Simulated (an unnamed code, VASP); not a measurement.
Zn4SeS3 in VASP and in the unnamed code

```xyz
8
Lattice="5.5156 0.0000 0.0000 0.0000 5.5156 0.0000 0.0000 0.0000 5.5156" Properties=species:S:1:pos:R:3 pbc="T T T"
Zn    4.1014    4.1014    4.1014
Zn    4.1014    1.4142    1.4142
Zn    1.4142    4.1014    1.4142
Zn    1.4142    1.4142    4.1014
Se    0.0000    0.0000    0.0000
S     2.7578    2.7578    0.0000
S     2.7578    0.0000    2.7578
S     0.0000    2.7578    2.7578
```

Alike in both runs: task single point; functional LDA; k mesh 6 × 6 × 6; occupations gaussian, width 0.02 eV; no spin polarisation.

|  | VASP | unnamed code |
| --- | --- | --- |
| version | VASP 6.6.1 | unnamed code |
| potentials or method | VASP PAW LDA potentials, release 64 (Zn, Se, S) | scalar-relativistic, plane waves, PAW |
| plane-wave cutoff (eV) | 520 | 420 |
| valence electrons in the cell | 72 | 82 |

The unnamed code gave:

- gap on the k mesh at the Fermi level (eV): 1.48
- least direct gap on the mesh (eV): 1.48
- pressure (GPa): -5.7
- rms of the force components (eV/Å): 0.008

**Question.** Which values does VASP return?

**Answer.** gap on the k mesh at the Fermi level (eV): 1.51; least direct gap on the mesh (eV): 1.51; pressure (GPa): -5.5; rms of the force components (eV/Å): 0.005.

LDA's correlation is that of Perdew and Zunger in VASP and of Perdew and Wang (1992) in the unnamed code. Atom by atom the forces differ by 0.003 eV/Å (rms over components). VASP's potentials hold 72 valence electrons a cell and the unnamed code's 82, so a difference there can come from the potentials and not from the codes.

Time and hardware:

- unnamed code: 51 s of wall time on 4 threads of an Arm Neoverse V2, started by `dft run input.yaml --threads 4 --pin off --max-ram 8192MiB --backend cpu --events-out ev --progress --plain --runs-dir out`.

Each run was timed once on a host shared with other jobs, which can slow it. A time includes anything else that the run computed. The unnamed code was a development build. These times show the scale of the cost.
